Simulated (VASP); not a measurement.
# AlN (P6_3mc) in VASP: a series of runs

The runs below take AlN through relaxation of the atoms, with LDA.

Everything below comes from runs of VASP 6.6.1. Logs are shortened: lines on timing, memory, paths and dates and some standing lists are left out, and cuts for length are marked.

**1. The cell of the first run**

It takes space group P6_3mc (No. 186, hexagonal). The conventional cell has a = 3.089 Å, b = 3.089 Å, c = 4.919 Å, α = 90.00°, β = 90.00°, γ = 120.00°. Al (site symmetry 3m) has 4 N at 1.88 Å within 2.5 Å. Within 2.5 Å of N (site symmetry 3m) lie 4 Al at 1.88 Å.

**2. Relaxation of the atoms, LDA (z stretched by -0.5 %, x and y held)**

File INCAR:

```
SYSTEM = AlN
PREC = Accurate
ENCUT = 520
EDIFF = 1E-7
ISMEAR = 0
SIGMA = 0.01
LREAL = .FALSE.
LASPH = .TRUE.
NELM = 80
ALGO = Normal
ISIF = 2
LWAVE = .FALSE.
LCHARG = .FALSE.
IBRION = 2
NSW = 50
EDIFFG = -0.002
```

File KPOINTS:

```
Automatic mesh
0
G
  8 8 6
  0 0 0
```

File POSCAR:

```
AlN
1.0
    3.0887730631      0.0000000000      0.0000000000
   -1.5443865316      2.6749559392      0.0000000000
    0.0000000000      0.0000000000      4.9185359282
Al N
2 2
Direct
    0.3333333333      0.6666666667     -0.0009923830
    0.6666666667      0.3333333333      0.4990076170
    0.3333333333      0.6666666667      0.3809923830
    0.6666666667      0.3333333333      0.8809923830
```

Potentials or basis: VASP PAW LDA potentials, release 64 (Al, N).

Launch:

```sh
cat potpaw_LDA.64/Al/POTCAR potpaw_LDA.64/N/POTCAR > POTCAR
mpirun -np 1 vasp_std > vasp.out
```

OUTCAR:

```text
SYSTEM = AlN
   PREC = Accurate
   ENCUT = 520
   EDIFF = 1E-7
   ISMEAR = 0
   LREAL = .FALSE.
   LASPH = .TRUE.
   NELM = 80
   ISIF = 2
   IBRION = 2
   NSW = 50
   EDIFFG = -0.002

 ion  position               nearest neighbor table
   1  0.333  0.667  0.999-   4 1.88   4 1.88   4 1.88   3 1.88   2 3.04   2 3.04   2 3.04   2 3.04
                             2 3.04   2 3.04
   2  0.667  0.333  0.499-   3 1.88   3 1.88   3 1.88   4 1.88   1 3.04   1 3.04   1 3.04   1 3.04
                             1 3.04   1 3.04
   3  0.333  0.667  0.381-   2 1.88   2 1.88   2 1.88   1 1.88
   4  0.667  0.333  0.881-   1 1.88   1 1.88   1 1.88   2 1.88

  LATTYP: Found a hexagonal cell.
 ALAT       =     3.0887730631
 C/A-ratio  =     1.5923914861

  Lattice vectors:

 A1 = (   3.0887730631,   0.0000000000,   0.0000000000)
 A2 = (  -1.5443865316,   2.6749559392,   0.0000000000)
 A3 = (   0.0000000000,   0.0000000000,   4.9185359282)

Analysis of symmetry for initial positions (statically):
=====================================================================
 Subroutine PRICEL returns:
 Original cell was already a primitive cell.

 Routine SETGRP: Setting up the symmetry group for a
 hexagonal supercell.

 Subroutine GETGRP returns: Found 12 space group operations
 (whereof  6 operations were pure point group operations)
 out of a pool of 24 trial point group operations.

The static configuration has the point symmetry C_3v.
 The point group associated with its full space group is C_6v.

Analysis of symmetry for dynamics (positions and initial velocities):
=====================================================================
 Subroutine PRICEL returns:
 Original cell was already a primitive cell.

 Routine SETGRP: Setting up the symmetry group for a
 hexagonal supercell.

 Subroutine GETGRP returns: Found 12 space group operations
 (whereof  6 operations were pure point group operations)
 out of a pool of 24 trial point group operations.

The dynamic configuration has the point symmetry C_3v.
 The point group associated with its full space group is C_6v.

 Subroutine INISYM returns: Found 12 space group operations
 (whereof  6 operations are pure point group operations),
 and found     1 'primitive' translations

----------------------------------------------------------------------------------------

                                     Primitive cell

[... 114 lines left out ...]
     AMIX_MAG =   1.60;   BMIX_MAG =  1.00
  volume/ion in A,a.u.               =      10.16        68.56
  Fermi-wavevector in a.u.,A,eV,Ry     =   1.199873  2.267431 19.588247  1.439696
  Thomas-Fermi vector in A             =   2.335724
   LORBIT       =      0    0 simple, 1 ext, 2 COOP (PROOUT), +10 PAW based schemes
   GGA     = CA    functional components
   LHFCALC =     F    Hartree Fock is set to
   AEXX    =    0.0000 exact exchange contribution
   IVDW    =     0    specifies the selected vdW correction
   LEPSILON=     F    determine dielectric tensor
   LRPA    =     F    only Hartree local field effects (RPA)
 conjugate gradient relaxation of ions
 non-spin polarized calculation
 Gauss-broadening in eV      SIGMA  =   0.01
  energy-cutoff  :      520.00
  volume of cell :       40.64
 maximum number of plane-waves:      1108
 NGX is ok and might be reduce to    24

--------------------------------------- Ionic step        1  -------------------------------------------

 number of electron      15.9999997 magnetization

 Free energy of the ion-electron system (eV)
  ---------------------------------------------------
  ext. energy  EPLUGINS =         0.00000000
  ---------------------------------------------------
  free energy    TOTEN  =       -32.83853415 eV

  energy without entropy =      -32.83853415  energy(sigma->0) =      -32.83853415

------------------------ aborting loop because EDIFF is reached ----------------------------------------

  FORCE on cell =-STRESS in cart. coord.  units (eV):
  Direction    XX          YY          ZZ          XY          YZ          ZX
  --------------------------------------------------------------------------------------
  -------------------------------------------------------------------------------------
  Total        0.2509537      0.2509537      0.7742385     -0.0000000      0.0000000      0.0000000
  in kB        9.8938571      9.8938571     30.5243808     -0.0000000      0.0000000      0.0000000
  external PRESSURE =      16.7706983 kB  Pullay stress =       0.0000000 kB
[... 63 lines left out ...]
--------------------------------------- Ionic step        3  -------------------------------------------

 number of electron      15.9999997 magnetization

 Free energy of the ion-electron system (eV)
  ---------------------------------------------------
  ext. energy  EPLUGINS =         0.00000000
  ---------------------------------------------------
  free energy    TOTEN  =       -32.83889472 eV

  energy without entropy =      -32.83889472  energy(sigma->0) =      -32.83889472

 E-fermi :   6.2454     XC(G=0): -11.3650

 val. band max:        6.1982048552   @ k =   0.0000   0.0000   0.0000
 cond. band min:      10.6371968480   @ k =   0.0000   0.0000   0.0000
 fundamental gap:      4.4389919928
 Fermi energy:         6.2453675129

 k-point     1 :       0.0000    0.0000    0.0000
  band No.  band energies     occupation
      1      -9.0404      2.00000
      2      -6.7081      2.00000
      3       0.0065      2.00000
      4       5.2445      2.00000
      5       5.2445      2.00000
      6       5.9218      2.00000
      7       5.9218      2.00000
      8       6.1982      2.00000
      9      10.6372      0.00000
     10      12.8922      0.00000
     11      16.8978      0.00000
     12      17.2477      0.00000
[... 331 lines left out ...]
 k-point    24 :       0.3750   -0.0000    0.3333
  band No.  band energies     occupation
      1      -7.1485      2.00000
      2      -6.4825      2.00000
      3       0.7278      2.00000
      4       1.4107      2.00000
      5       3.6846      2.00000
      6       4.4261      2.00000
      7       5.1193      2.00000
      8       5.2046      2.00000
      9      11.4792      0.00000
     10      12.3362      0.00000
     11      15.2254      0.00000
     12      16.1697      0.00000

 [... further k-points ...]

------------------------ aborting loop because EDIFF is reached ----------------------------------------

  FORCE on cell =-STRESS in cart. coord.  units (eV):
  Direction    XX          YY          ZZ          XY          YZ          ZX
  --------------------------------------------------------------------------------------
  -------------------------------------------------------------------------------------
  Total        0.3129845      0.3129845      0.6279920     -0.0000000      0.0000000      0.0000000
  in kB       12.3394251     12.3394251     24.7586070     -0.0000000      0.0000000      0.0000000
  external PRESSURE =      16.4791524 kB  Pullay stress =       0.0000000 kB
[... 19 lines left out ...]
  FREE ENERGIE OF THE ION-ELECTRON SYSTEM (eV)
  ---------------------------------------------------
  free  energy   TOTEN  =       -32.8388947198 eV

  energy  without entropy=      -32.8388947198  energy(sigma->0) =      -32.83889472

 reached required accuracy - stopping structural energy minimisation
```

OSZICAR:

```text
N       E                     dE             d eps       ncg     rms          rms(c)
DAV:   1     0.468133039208E+02    0.46813E+02   -0.76654E+03   960   0.119E+03
DAV:   2    -0.344678341801E+02   -0.81281E+02   -0.75857E+02  1408   0.217E+02
DAV:   3    -0.379822544933E+02   -0.35144E+01   -0.35019E+01  1260   0.482E+01
DAV:   4    -0.380070572321E+02   -0.24803E-01   -0.24798E-01  1088   0.485E+00
[... 20 lines left out ...]
DAV:   1    -0.328388932575E+02   -0.34674E-04   -0.56663E-03   960   0.692E-01    0.125E-02
DAV:   2    -0.328388972787E+02   -0.40213E-05   -0.82040E-05  1132   0.775E-02    0.794E-03
DAV:   3    -0.328388948312E+02    0.24475E-05   -0.28194E-06  1116   0.195E-02    0.277E-03
DAV:   4    -0.328388947267E+02    0.10456E-06   -0.19872E-06  1096   0.120E-02    0.128E-03
DAV:   5    -0.328388947198E+02    0.69215E-08   -0.10338E-07   568   0.309E-03
   3 F= -.32838895E+02 E0= -.32838895E+02  d E =-.360572E-03
```

CONTCAR:

```text
AlN
   1.00000000000000
     3.0887730631000001    0.0000000000000000    0.0000000000000000
    -1.5443865316000001    2.6749559392000002    0.0000000000000000
     0.0000000000000000    0.0000000000000000    4.9185359281999999
  Al              N
     2     2
Direct
     0.3333333332999970    0.6666666667000030    0.9984842468022903
     0.6666666667000030    0.3333333332999970    0.4984842468022903
     0.3333333332999970    0.6666666667000030    0.3815157531977051
     0.6666666667000030    0.3333333332999970    0.8815157531977051

  0.00000000E+00  0.00000000E+00  0.00000000E+00
  0.00000000E+00  0.00000000E+00  0.00000000E+00
  0.00000000E+00  0.00000000E+00  0.00000000E+00
  0.00000000E+00  0.00000000E+00  0.00000000E+00
```

Run time: 23 s. Hardware: 1 thread of Intel Xeon 8481C, shared host; peak memory 0.15 GiB.

What came out:

```yaml
Free_energy: -32.8389 eV
Energy_gained_by_relaxing: 0.1 meV/atom
Ionic_steps: 3
Pressure_after_relaxing: 1.6 GPa
Band_gap_on_the_k_mesh: 4.44 eV
```

Step by step:
```csv
step,energy change (eV),largest force (eV/Å),pressure (GPa)
1,0.0000,0.0701,1.68
2,-0.0003,0.0219,1.64
3,-0.0004,0.0001,1.65
```

Final structure:
```
Al N
1.0
     3.08877    0.00000    0.00000
    -1.54439    2.67496    0.00000
     0.00000    0.00000    4.91854
Al N
2 2
Direct
  0.33333 0.66667 0.99848
  0.66667 0.33333 0.49848
  0.33333 0.66667 0.38152
  0.66667 0.33333 0.88152
```

Levels at points of the mesh, in eV from the valence-band top:
| k point | band 4 | band 5 | band 6 | band 7 | band 8 | band 9 | band 10 | band 11 | band 12 |
| --- | --- | --- | --- | --- | --- | --- | --- | --- | --- |
| (0.00, 0.00, 0.00) | -0.95 | -0.95 | -0.28 | -0.28 | 0.00 | 4.44 | 6.69 | 10.70 | 11.05 |
| (0.50, 0.00, 0.00) | -4.29 | -3.48 | -2.22 | -1.87 | -0.75 | 5.68 | 5.74 | 8.27 | 10.30 |
| (0.00, 0.00, 0.50) | -3.38 | -0.63 | -0.63 | -0.63 | -0.63 | 6.60 | 6.60 | 10.35 | 10.35 |
| (0.50, 0.00, 0.50) | -5.81 | -1.56 | -1.56 | -1.42 | -1.42 | 5.26 | 5.26 | 9.20 | 9.20 |

Caveat: the cell differs from its parent crystal (z stretched by -0.5 %, x and y held). A k mesh can miss the band edges.

**3. Relaxation of the atoms, LDA (z stretched by +0.5 %, x and y held)**

File INCAR:

```
SYSTEM = AlN
PREC     = Accurate       ! precision mode
ENCUT    = 520            ! plane-wave cutoff, eV
EDIFF    = 1E-6           ! SCF threshold, eV
ISMEAR   = 0              ! smearing method
SIGMA    = 0.01           ! smearing width, eV
LREAL    = .False.        ! projectors in reciprocal space
LASPH    = .True.         ! aspherical terms in the spheres
NELM     = 100            ! most SCF steps
ALGO     = Normal         ! electronic algorithm
ISIF     = 2              ! what is computed and relaxed
LWAVE    = .False.        ! write WAVECAR
LCHARG   = .False.        ! write CHGCAR
IBRION   = 2              ! ionic algorithm
NSW      = 50             ! ionic steps
EDIFFG   = -0.002         ! ionic threshold
```

File KPOINTS:

```
Automatic mesh
0
Gamma
  8 8 6
  0 0 0
```

Edit POSCAR of step 2 so:

```diff
@@ -4,3 +4,3 @@
    -1.5443865316      2.6749559392      0.0000000000
-    0.0000000000      0.0000000000      4.9185359282
+    0.0000000000      0.0000000000      4.9679684501
 Al N
```

Potentials or basis: VASP PAW LDA potentials, release 64 (Al, N).

Launch:

```sh
cat potpaw_LDA.64/Al/POTCAR potpaw_LDA.64/N/POTCAR > POTCAR
mpirun -np 1 vasp_std > vasp.out
```

Wall time 20 s (1 thread of Intel Xeon 8481C, shared host); peak memory 0.14 GiB.

Results (log left out):

```yaml
Free_energy: -32.8407 eV
Energy_gained_by_relaxing: 0.1 meV/atom
Ionic_steps: 3
Pressure_after_relaxing: -0.4 GPa
Band_gap_on_the_k_mesh: 4.41 eV
```

Stress tensor (GPa, compression positive):
```
 0.08  0.00  0.00
 0.00  0.08  0.00
 0.00  0.00 -1.25
```

Step by step:
```tsv
step	energy change (eV)	largest force (eV/Å)	pressure (GPa)
1	0.0000	0.0626	-0.41
2	-0.0003	0.0163	-0.36
3	-0.0003	0.0005	-0.36
```

Final structure:
```
Al N
1.0
     3.08877    0.00000    0.00000
    -1.54439    2.67496    0.00000
     0.00000    0.00000    4.96797
Al N
2 2
Direct
  0.33333 0.66667 0.99949
  0.66667 0.33333 0.49949
  0.33333 0.66667 0.38051
  0.66667 0.33333 0.88051
```

Levels at points of the mesh, in eV from the valence-band top:
```tsv
k point	band 4	band 5	band 6	band 7	band 8	band 9	band 10	band 11	band 12
(0.00, 0.00, 0.00)	-0.83	-0.83	-0.18	-0.18	0.00	4.41	6.76	10.61	11.14
(0.50, 0.00, 0.00)	-4.23	-3.40	-2.09	-1.81	-0.68	5.71	5.76	8.26	10.28
(0.00, 0.00, 0.50)	-3.36	-0.51	-0.51	-0.51	-0.51	6.61	6.61	10.29	10.29
(0.50, 0.00, 0.50)	-5.69	-1.46	-1.46	-1.38	-1.38	5.26	5.26	9.21	9.21
```

Caveat: the cell differs from its parent crystal (z stretched by +0.5 %, x and y held).

**4. Relaxation of the atoms, LDA**

This run uses another cell than the first one, of 10.36 Å³/atom.

File INCAR:

```
  PREC = Accurate
  ENCUT = 520
  EDIFF = 1E-7
  ISMEAR = 0
  SIGMA = 0.01
  LREAL = False
  LASPH = True
  NELM = 100
  ALGO = Normal
  ISIF = 2
  LWAVE = False
  LCHARG = False
  GGA = CA
  IBRION = 2
  NSW = 50
  EDIFFG = -0.002
```

File KPOINTS:

```
regular mesh
0
Gamma
  8 8 6
```

Edit POSCAR of step 3 so:

```diff
@@ -2,4 +2,4 @@
 1.0
-    3.0887730631      0.0000000000      0.0000000000
-   -1.5443865316      2.6749559392      0.0000000000
+    3.1042169284      0.0000000000      0.0000000000
+   -1.5521084642      2.6883307189      0.0000000000
     0.0000000000      0.0000000000      4.9679684501
```

Launch:

```sh
cat potpaw_LDA.64/Al/POTCAR potpaw_LDA.64/N/POTCAR > POTCAR
mpirun -np 1 vasp_std > vasp.out
```

Wall time 17 s (1 thread of Intel Xeon 8481C, shared host); peak memory 0.14 GiB.

The run converged. Its results:

```yaml
Free_energy: -32.8377 eV
Energy_gained_by_relaxing: 0.0 meV/atom
Ionic_steps: 2
Pressure_after_relaxing: -2.5 GPa
Band_gap_on_the_k_mesh: 4.29 eV
```

Stress tensor (GPa, compression positive):
```
-2.57  0.00  0.00
 0.00 -2.57  0.00
 0.00  0.00 -2.30
```

Final structure:
```xyz
4
Lattice="3.1042 0.0000 0.0000 -1.5521 2.6883 0.0000 0.0000 0.0000 4.9680" Properties=species:S:1:pos:R:3 pbc="T T T"
Al    0.0000    1.7922    4.9633
Al    1.5521    0.8961    2.4793
N     0.0000    1.7922    1.8925
N     1.5521    0.8961    4.3765
```

Levels at points of the mesh, in eV from the valence-band top:
```tsv
k point	band 4	band 5	band 6	band 7	band 8	band 9	band 10	band 11	band 12
(0.00, 0.00, 0.00)	-0.88	-0.88	-0.22	-0.22	0.00	4.29	6.60	10.53	10.99
(0.50, 0.00, 0.00)	-4.22	-3.40	-2.13	-1.82	-0.71	5.67	5.70	8.14	10.19
(0.00, 0.00, 0.50)	-3.35	-0.56	-0.56	-0.56	-0.56	6.48	6.48	10.20	10.20
(0.50, 0.00, 0.50)	-5.69	-1.49	-1.49	-1.38	-1.38	5.21	5.21	9.12	9.12
```

A k mesh can miss the band edges.

**5. Overview**

| cell | gap on the mesh (eV) | pressure (GPa) |
| --- | --- | --- |
| atoms relaxed from a = 3.089, b = 3.089, c = 4.919 Å, angles 90.0, 90.0, 120.0°, 4 atoms | 4.44 | 1.6 |
| atoms relaxed from a = 3.089, b = 3.089, c = 4.968 Å, angles 90.0, 90.0, 120.0°, 4 atoms | 4.41 | -0.4 |
| atoms relaxed from a = 3.104, b = 3.104, c = 4.968 Å, angles 90.0, 90.0, 120.0°, 4 atoms | 4.29 | -2.5 |

Alike in all rows: task relaxation of the atoms; level LDA; potentials or basis VASP PAW LDA potentials, release 64 (Al, N); no spin polarisation; k mesh 8 × 8 × 6; cutoff (eV) 520; smearing gaussian 0.01 eV.

Total energies depend on the potentials used, so only differences within one code and one set of settings carry meaning.
